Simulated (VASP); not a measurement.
A run of VASP 6.6.1 is set up as follows.

INCAR

```
  PREC = Accurate
  ENCUT = 520
  EDIFF = 1E-7
  ISMEAR = 0
  SIGMA = 0.01
  LREAL = False
  LASPH = True
  NELM = 60
  ALGO = Normal
  ISIF = 2
  LWAVE = False
  LCHARG = False
  GGA = PE
  NBANDS = 27
```

File KPOINTS:

```
regular mesh
0
Gamma
  6 6 6
```

POSCAR

```
BaHfO3
1.0
    4.2060992464      0.0000000000      0.0000000000
    0.0000000000      4.2060992464      0.0000000000
    0.0000000000      0.0000000000      4.2060663987
Ba Hf O
1 1 3
Direct
    0.5000000000      0.5000000000      0.9979803874
    0.0000000000      0.0000000000      0.4979931191
    0.0000000000      0.5000000000      0.4980209704
    0.5000000000      0.0000000000      0.4980209704
    0.0000000000      0.0000000000      0.9980063425
```

Potentials or basis: VASP PAW PBE potentials, release 64 (Ba_sv, Hf_pv, O).

Command:

```bash
$ cat potpaw_PBE.64/Ba_sv/POTCAR potpaw_PBE.64/Hf_pv/POTCAR potpaw_PBE.64/O/POTCAR > POTCAR
$ mpirun -np 1 vasp_std > vasp.out
```

Question: What does it give for the band gap on the k mesh?

Answer: 3.53 eV (least direct gap 3.78 eV).

Question: Predict the pressure.

Answer: -0.6 GPa.

Caveat: spin-orbit coupling is left out, which moves the levels of the heavy elements. A k mesh can miss the band edges.

The PBE single point behind this (5 atoms in its input) needed 27 s of wall time on one MPI rank of Intel Xeon 6975P-C (Granite Rapids). The host was shared, so the time is rough.
